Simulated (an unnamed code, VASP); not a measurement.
**Two plane-wave programs on WS2**

```
W S
1.0
     4.34265    0.00000    0.00000
     0.00000    4.34265    0.00000
     0.00000    0.00000    6.25175
W S
2 4
Direct
  0.00000 0.00000 0.00000
  0.50000 0.50000 0.50000
  0.00000 0.50000 0.20300
  0.00000 0.50000 0.70300
  0.50000 0.00000 0.29700
  0.50000 0.00000 0.79700
```

Alike in both runs: task single point; functional r2SCAN; k mesh 4 × 4 × 4; occupations gaussian, width 0.1 eV; no spin polarisation.

```csv
,VASP,unnamed code
version,VASP 6.6.1,unnamed code
potentials or method,"VASP PAW PBE potentials, release 64 (W_sv, S)","scalar-relativistic, plane waves, PAW"
plane-wave cutoff (eV),550,500
valence electrons in the cell,52,52
```

The unnamed code gave:

- gap on the k mesh at the Fermi level (eV): none
- pressure (GPa): -16.4
- traceless stress, the component that is largest in VASP (GPa): 3.47
- rms of the force components (eV/Å): 0.293

Estimate VASP's values.

gap on the k mesh at the Fermi level (eV): none; pressure (GPa): -16.3; traceless stress, the component that is largest in VASP (GPa): 3.50; rms of the force components (eV/Å): 0.298.

VASP's potentials were made for PBE, not for r2SCAN. Atom by atom the forces differ by 0.005 eV/Å (rms over components). A gap of «none» marks a metal or a gap that the smearing closes.

The k mesh is coarse, so the values compare programs but aren't converged. Neither program's run includes spin-orbit coupling.

Cost of the runs:

- unnamed code: 8.2 s of wall time on 1 thread of an Intel Xeon 6975P-C (Granite Rapids), started by `dft run input.yaml --threads 1 --pin off --max-ram 2560MiB --backend cpu --events-out ev --progress --plain --runs-dir out`.

Each time is that of a single run on a host shared with other jobs, which can slow it. A run may also have computed things that aren't shown. The unnamed code was a development build. These times show the scale of the cost.
